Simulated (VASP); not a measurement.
Si:

```
Si
1.0
     0.00000    2.71442    2.71442
     2.71442    0.00000    2.71442
     2.71442    2.71442    0.00000
Si
2
Direct
  0.87500 0.87500 0.87500
  0.12500 0.12500 0.12500
```

```yaml
Program: VASP 6.6.1
Task: relaxation of cell and atoms
Functional: PBE
Potentials_or_basis: VASP PAW PBE potentials, release 64 (Si)
Cutoff: 500 eV
k_mesh: 12 × 12 × 12
Occupations: fermi-dirac, width 0.08 eV
Spin: no spin polarisation
```

At the start: pressure 2.0 GPa; volume 20.00 Å³/atom.

Where does the relaxation end?

Over 3 steps the energy falls by 2.7 meV/atom and the volume is 20.44 Å³/atom (+2.2 %); space group Fd-3m (No. 227, to 0.1 Å) before and after.

The path:
| step | energy change (eV) | largest force (eV/Å) | pressure (GPa) | volume (Å³) |
| --- | --- | --- | --- | --- |
| 1 | 0.0000 | 0.0000 | 2.04 | 40.00 |
| 2 | -0.0030 | 0.0000 | -1.27 | 41.49 |
| 3 | -0.0055 | 0.0000 | 0.01 | 40.88 |

Final structure:
```yaml
crystal:
  lattice:
    - [0.00000, 2.73422, 2.73422]
    - [2.73422, 0.00000, 2.73422]
    - [2.73422, 2.73422, 0.00000]
  atoms:
    - { symbol: Si, position: [0.87500, 0.87500, 0.87500] }
    - { symbol: Si, position: [0.12500, 0.12500, 0.12500] }
```

The PBE cell relaxation behind this (2 atoms in its input) took 49 s of wall time on one MPI rank of Intel Xeon 8481C. Command: `mpirun -np 1 vasp_std > vasp.out`. The host was shared with other jobs.
